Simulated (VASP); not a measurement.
**Ta3Zn: single point with PBE**

Crystal: Ta3Zn.

```xyz
4
Lattice="4.1692 0.0272 0.0936 0.0272 3.8634 -0.1511 0.0936 -0.1511 4.2893" Properties=species:S:1:pos:R:3 pbc="T T T"
Zn    3.4474    1.4835    2.8671
Ta    4.0854    2.7714    5.2707
Ta    6.2059    0.7813    5.1836
Ta    6.1591    2.8537    2.4644
```

```yaml
Program: VASP 6.6.1
Task: single point
Functional: PBE
Potentials_or_basis: VASP PAW PBE potentials, release 64 (Zn, Ta_pv)
Cutoff: 500 eV
k_mesh: 2 × 2 × 2, shifted
Occupations: fermi-dirac, width 0.15 eV
Spin: no spin polarisation
```

The pressure is 42.1 GPa. The largest force is 12.789 eV/Å and the band gap on the k mesh is zero (an odd number of electrons rules out a gap without spin polarisation).

Forces in eV/Å, atoms in the order of the input:
```
Zn   7.994 -8.280  4.540
Ta   2.386  1.292 -5.722
Ta  -1.880 -0.360 -4.927
Ta  -8.501  7.347  6.109
```

Stress tensor (GPa, compression positive):
```
 49.49 -21.51   4.27
-21.51  36.89 -10.50
  4.27 -10.50  40.07
```

Levels at points of the mesh, in eV from the Fermi level:
```tsv
k point	band 18	band 19	band 20	band 21	band 22	band 23	band 24	band 25	band 26	band 27
(0.25, 0.25, 0.25)	-2.71	-2.30	-1.40	-0.92	-0.45	-0.13	0.76	1.87	2.37	2.86
```

It took 6.4 s on 1 thread of Intel(R) Xeon(R) 6975P-C (Granite Rapids) (shared host), peak memory 0.16 GiB.

Caveat: the k points lie up to 0.81 Å⁻¹ apart, too coarse for converged energies and pressures of a metal; spin-orbit coupling is left out, which moves the levels of the heavy elements; forces of over 1 eV/Å act on the atoms, so gaps and moduli don't describe the material at rest.
